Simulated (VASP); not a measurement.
# Pd (Fm-3m) in VASP: single point with PBE

Aim: the single point of Pd with PBE.

All numbers are computed with VASP 6.6.1; they aren't measurements. Logs are shortened: lines on timing, memory, paths and dates and some standing lists are left out, and cuts for length are marked.

**1. The cell of the first run**

It takes space group Fm-3m (No. 225, cubic). The conventional cell has a = 3.945 Å, b = 3.945 Å, c = 3.945 Å, α = 90.00°, β = 90.00°, γ = 90.00°. Within 3.7 Å of Pd (site symmetry m-3m) lie 12 Pd at 2.79 Å.

**2. Single point, PBE**

INCAR

```
PREC = Accurate
ENCUT = 520
EDIFF = 1E-7
ISMEAR = -1
SIGMA = 0.08
LREAL = False
LASPH = True
NELM = 60
ALGO = Normal
ISIF = 2
LWAVE = False
LCHARG = False
GGA = PE
NBANDS = 22
```

KPOINTS

```
regular mesh
0
Gamma
  17 17 6
```

POSCAR

```
Pd
1.0
    0.0000000000      1.9726083335     -1.9726083335
   -1.9726083335      0.0000000000      1.9726083335
    3.9452166670      3.9452166670      3.9452166670
Pd
3
Direct
    0.0000000000      0.0000000000      0.0000000000
    0.3333333330      0.6666666670      0.3333333330
    0.6666666670      0.3333333330      0.6666666670
```

Potentials or basis: VASP PAW PBE potentials, release 64 (Pd).

The run is started by

```console
cat potpaw_PBE.64/Pd/POTCAR > POTCAR
mpirun -np 1 vasp_std > vasp.out
```

OUTCAR:

```text
PREC = Accurate
   ENCUT = 520
   EDIFF = 1E-7
   ISMEAR = -1
   LREAL = False
   LASPH = True
   NELM = 60
   ISIF = 2
   GGA = PE

 ion  position               nearest neighbor table
   1  0.000  0.000  0.000-   2 2.79   3 2.79   3 2.79   2 2.79   3 2.79   2 2.79
   2  0.333  0.667  0.333-   1 2.79   1 2.79   1 2.79   3 2.79   3 2.79   3 2.79
   3  0.667  0.333  0.667-   1 2.79   1 2.79   1 2.79   2 2.79   2 2.79   2 2.79

  LATTYP: Found a hexagonal cell.
 ALAT       =     2.7896894585
 C/A-ratio  =     2.4494897428

  Lattice vectors:

 A1 = (   0.0000000000,   1.9726083335,  -1.9726083335)
 A2 = (  -1.9726083335,   0.0000000000,   1.9726083335)
 A3 = (   3.9452166670,   3.9452166670,   3.9452166670)

Analysis of symmetry for initial positions (statically):
=====================================================================
 Subroutine PRICEL returns following result:

  LATTYP: Found a face centered cubic cell.
 ALAT       =     3.9452166631

  Lattice vectors:

 A1 = (   1.9726083315,   1.9726083315,   0.0000000000)
 A2 = (  -0.0000000020,   1.9726083315,   1.9726083335)
 A3 = (   1.9726083374,   0.0000000039,   1.9726083335)

   3 primitive cells build up your supercell.

 Routine SETGRP: Setting up the symmetry group for a
 hexagonal supercell.

 Subroutine GETGRP returns: Found 12 space group operations
 (whereof 12 operations were pure point group operations)
 out of a pool of 24 trial point group operations.

The static configuration has the point symmetry D_3d.

Analysis of symmetry for dynamics (positions and initial velocities):
=====================================================================
 Subroutine PRICEL returns following result:

  LATTYP: Found a face centered cubic cell.
 ALAT       =     3.9452166631

  Lattice vectors:

 A1 = (   1.9726083315,   1.9726083315,   0.0000000000)
 A2 = (  -0.0000000020,   1.9726083315,   1.9726083335)
 A3 = (   1.9726083374,   0.0000000039,   1.9726083335)

   3 primitive cells build up your supercell.

 Routine SETGRP: Setting up the symmetry group for a
 hexagonal supercell.

 Subroutine GETGRP returns: Found 12 space group operations
 (whereof 12 operations were pure point group operations)
 out of a pool of 24 trial point group operations.

The dynamic configuration has the point symmetry D_3d.

 Subroutine INISYM returns: Found 12 space group operations
 (whereof 12 operations are pure point group operations),
 and found     3 'primitive' translations

----------------------------------------------------------------------------------------

                                     Primitive cell

  volume of cell :      15.3516

  direct lattice vectors                    reciprocal lattice vectors
     1.972608332  1.972608332  0.000000000     0.253471503  0.253471504 -0.253471504
    -0.000000002  1.972608332  1.972608334    -0.253471503  0.253471503  0.253471503
     1.972608337  0.000000004  1.972608334     0.253471503 -0.253471503  0.253471503

  length of vectors
     2.789689456  2.789689457  2.789689461     0.439025523  0.439025522  0.439025522

  position of ions in fractional coordinates (direct lattice)
     0.000000000  0.000000000  0.000000000

  ion indices of the primitive-cell ions
   primitive index   ion index
                 1           1

----------------------------------------------------------------------------------------

 KPOINTS: regular mesh

Automatic generation of k-mesh.
 Grid dimensions read from file:
 generate k-points for:   17   17    6

 Generating k-lattice:

  Cartesian coordinates                     Fractional coordinates (reciprocal lattice)
    -0.009940059  0.019880118 -0.009940059     0.058823529  0.000000000  0.000000000
    -0.019880118  0.009940059  0.009940059     0.000000000  0.058823529  0.000000000
     0.014081750  0.014081750  0.014081750     0.000000000  0.000000000  0.166666667

  Length of vectors
     0.024348072  0.024348072  0.024390307

  Shift w.r.t. Gamma in fractional coordinates (k-lattice)
     0.000000000  0.000000000  0.000000000

 Subroutine IBZKPT returns following result:
 ===========================================

 Found    180 irreducible k-points:

 Following reciprocal coordinates:
            Coordinates               Weight
  0.000000  0.000000  0.000000      1.000000
  0.058824  0.000000  0.000000      6.000000
  0.117647  0.000000  0.000000      6.000000
  0.176471  0.000000  0.000000      6.000000
  0.235294  0.000000  0.000000      6.000000
  0.294118  0.000000  0.000000      6.000000
[... 16 lines left out ...]
  0.411765  0.117647  0.000000     12.000000
  0.176471  0.176471  0.000000      6.000000
 [... further k-points ...]
   k-points           NKPTS =    180   k-points in BZ     NKDIM =    180   number of bands    NBANDS=     22
   number of dos      NEDOS =    301   number of ions     NIONS =      3
   total plane-waves  NPLWV =  31104
   dimension x,y,z NGX =    24 NGY =   24 NGZ =   54
   dimension x,y,z NGXF=    48 NGYF=   48 NGZF=  108
   ions per type =               3
   NGX,Y,Z   is equivalent  to a cutoff of  14.30, 14.30, 13.14 a.u.
   NGXF,Y,Z  is equivalent  to a cutoff of  28.60, 28.60, 26.28 a.u.
 SYSTEM =  unknown system
   PREC   = accura    normal or accurate (medium, high low for compatibility)
   ISTART =      0    job   : 0-new  1-cont  2-samecut
   ICHARG =      2    charge: 1-file 2-atom 10-const
   ISPIN  =      1    spin polarized calculation?
   LNONCOLLINEAR =      F non collinear calculations
   LSORBIT =      F    spin-orbit coupling
   LASPH  =      T    aspherical Exc in radial PAW
   ENCUT  =  520.0 eV  38.22 Ry    6.18 a.u.   5.19  5.19 12.71*2*pi/ulx,y,z
   NELM   =     60;   NELMIN=  2; NELMDL= -5     # of ELM steps
   EDIFF  = 0.1E-06   stopping-criterion for ELM
   LREAL  =      F    real-space projection
   EDIFFG = 0.1E-05   stopping-criterion for IOM
   NSW    =      0    number of steps for IOM
   IBRION =     -1    ionic relax: 0-MD 1-quasi-New 2-CG
   NFREE  =      0    steps in history (QN), initial steepest desc. (CG)
   ISIF   =      2    stress and relaxation
   ISYM   =      2    0-nonsym 1-usesym 2-fastsym
   POTIM  = 0.5000    time-step for ionic-motion
   TEBEG  =    0.0;   TEEND  =   0.0 temperature during run
   PSTRESS=    0.0 pullay stress
   NELECT =      30.0000    total number of electrons
   NUPDOWN=      -1.0000    fix difference up-down
   EMIN   =  10.00;   EMAX   =-10.00  energy-range for DOS
   EFERMI =   0.00;   METHOD = LEGACY
   ISMEAR =    -1;   SIGMA  =   0.08  broadening in eV -4-tet -1-fermi 0-gaus
   EFERMI_NEDOS =   21; number of points for ismear=-14 and -15
   IALGO  =     38    algorithm
   IMIX   =      4    mixing-type and parameters
     AMIX     =   0.40;   BMIX     =  1.00
     AMIX_MAG =   1.60;   BMIX_MAG =  1.00
  volume/ion in A,a.u.               =      15.35       103.60
  Fermi-wavevector in a.u.,A,eV,Ry     =   1.419136  2.681778 27.401406  2.013947
  Thomas-Fermi vector in A             =   2.540188
   LORBIT       =      0    0 simple, 1 ext, 2 COOP (PROOUT), +10 PAW based schemes
   GGA     = PE    functional components
   LHFCALC =     F    Hartree Fock is set to
   AEXX    =    0.0000 exact exchange contribution
   IVDW    =     0    specifies the selected vdW correction
   LEPSILON=     F    determine dielectric tensor
   LRPA    =     F    only Hartree local field effects (RPA)
 non-spin polarized calculation
  energy-cutoff  :      520.00
  volume of cell :       46.05
 maximum number of plane-waves:      1253
 NGX is ok and might be reduce to    24

 number of electron      30.0000002 magnetization

 Free energy of the ion-electron system (eV)
  ---------------------------------------------------
  ext. energy  EPLUGINS =         0.00000000
  ---------------------------------------------------
  free energy    TOTEN  =       -15.72097230 eV

  energy without entropy =      -15.57891973  energy(sigma->0) =      -15.64994602

 E-fermi :   9.1335     XC(G=0): -12.9371

 val. band max:        9.1333962697   @ k =   0.2941   0.0000   0.0000
 cond. band min:       9.1335826424   @ k =  -0.1765  -0.4706   0.3333
 fundamental gap:      0.0001863727
 Fermi energy:         9.1334691424

 k-point     1 :       0.0000    0.0000    0.0000
  band No.  band energies     occupation
      1       2.2884      2.00000
      2       4.2163      2.00000
      3       4.2163      2.00000
      4       6.4588      2.00000
      5       6.4606      2.00000
      6       6.4606      2.00000
[... 14 lines left out ...]
     21      26.2895      0.00000
     22      26.5289      0.00000

 k-point     2 :       0.0588    0.0000    0.0000
  band No.  band energies     occupation
      1       2.3967      2.00000
      2       4.3022      2.00000
      3       4.3087      2.00000
      4       6.4175      2.00000
      5       6.4969      2.00000
      6       6.5024      2.00000
[... 14 lines left out ...]
     21      26.3971      0.00000
     22      26.5007      0.00000

 k-point     3 :       0.1176    0.0000    0.0000
  band No.  band energies     occupation
      1       2.7113      2.00000
      2       4.5188      2.00000
      3       4.5809      2.00000
      4       6.3022      2.00000
      5       6.4127      2.00000
      6       6.4205      2.00000
[... 14 lines left out ...]
     21      25.8838      0.00000
     22      26.6609      0.00000
[... 476 lines left out ...]
 k-point    23 :       0.4118    0.1176    0.0000
  band No.  band energies     occupation
      1       4.2565      2.00000
      2       4.5400      2.00000
      3       4.8860      2.00000
      4       4.9438      2.00000
      5       5.8035      2.00000
      6       5.9644      2.00000
[... 14 lines left out ...]
     21      19.5112      0.00000
     22      20.5934      0.00000

 k-point    24 :       0.1765    0.1765    0.0000
  band No.  band energies     occupation
      1       4.5944      2.00000
      2       5.2500      2.00000
      3       5.2500      2.00000
      4       5.3604      2.00000
      5       5.3604      2.00000
      6       5.8343      2.00000
[... 14 lines left out ...]
     21      21.9158      0.00000
     22      21.9158      0.00000

 [... further k-points ...]

------------------------ aborting loop because EDIFF is reached ----------------------------------------

  FORCE on cell =-STRESS in cart. coord.  units (eV):
  Direction    XX          YY          ZZ          XY          YZ          ZX
  --------------------------------------------------------------------------------------
  -------------------------------------------------------------------------------------
  Total       -0.1003959     -0.1003959     -0.1003959     -0.0201835     -0.0201835     -0.0201835
  in kB       -3.4926296     -3.4926296     -3.4926296     -0.7021544     -0.7021544     -0.7021544
  external PRESSURE =      -3.4926296 kB  Pullay stress =       0.0000000 kB

 VOLUME and BASIS-vectors are now :
 -----------------------------------------------------------------------------
  energy-cutoff  :      520.00
  volume of cell :       46.05
      direct lattice vectors                 reciprocal lattice vectors
     0.000000000  1.972608333 -1.972608333    -0.168981002  0.337962005 -0.168981002
    -1.972608333  0.000000000  1.972608333    -0.337962005  0.168981002  0.168981002
     3.945216667  3.945216667  3.945216667     0.084490501  0.084490501  0.084490501

 POSITION                                       TOTAL-FORCE (eV/Angst)
 -----------------------------------------------------------------------------------
      0.00000      0.00000      0.00000        -0.000000     -0.000000      0.000000
     -0.00000      1.97261      1.97261         0.000000      0.000000      0.000000
      1.97261      3.94522      1.97261        -0.000000     -0.000000     -0.000000
 -----------------------------------------------------------------------------------
    total drift:                               -0.000000     -0.000000     -0.000000

  FREE ENERGIE OF THE ION-ELECTRON SYSTEM (eV)
  ---------------------------------------------------
  free  energy   TOTEN  =       -15.7209723038 eV

  energy  without entropy=      -15.5789197346  energy(sigma->0) =      -15.64994602
```

Run time: 83 s. Hardware: 1 thread of Intel Xeon 8481C, shared host; peak memory 0.28 GiB.

What came out:

* Free energy: -15.7210 eV
* Pressure: -0.3 GPa
* Band gap on the k mesh: zero (bands 15 and 16 overlap by 1.17 eV)
